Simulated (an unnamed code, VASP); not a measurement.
**One calculation of BN, two programs**

```xyz
4
Lattice="2.5900 0.0000 0.0000 -1.2950 2.2430 0.0000 0.0000 0.0000 6.1389" Properties=species:S:1:pos:R:3 pbc="T T T"
B     0.0000    1.4954    1.5347
B     1.2950    0.7477    4.6042
N     0.0000    1.4954    4.6042
N     1.2950    0.7477    1.5347
```

Alike in both runs: task single point; functional LDA; k mesh 12 × 12 × 4; occupations gaussian, width 0.05 eV; no spin polarisation.

|  | VASP | unnamed code |
| --- | --- | --- |
| version | VASP 6.6.1 | unnamed code |
| potentials or method | VASP PAW LDA potentials, release 64 (B, N), cutoff 520 eV | scalar-relativistic, plane waves, PAW |
| valence electrons in the cell | 16 | 16 |

```csv
,VASP,unnamed code,unnamed code less VASP
gap on the k mesh at the Fermi level (eV),3.77,3.78,+0.009
least direct gap on the mesh (eV),4.01,4.02,+0.009
pressure (GPa),-25.7,-26.2,-0.51
"traceless stress, the component that is largest in VASP (GPa)",27.11,27.77,+0.660
```

LDA's correlation is that of Perdew and Zunger in VASP and of Perdew and Wang (1992) in the unnamed code.

How long it took:

|  | VASP | unnamed code |
| --- | --- | --- |
| wall time | not given | 1.2 s |
| run on | 1 core | 1 thread |
| processor | Intel Xeon 8259CL | Intel Xeon 6975P-C (Granite Rapids) |
| launch command | `mpirun -np 1 vasp_std > vasp.out` | `dft run input.yaml --threads 1 --pin off --max-ram 2048MiB --backend cpu --events-out ev --progress --plain --runs-dir out` |

Each run was timed once on a host shared with other jobs, which can slow it. A time includes anything else that the run computed. The unnamed code was a development build.
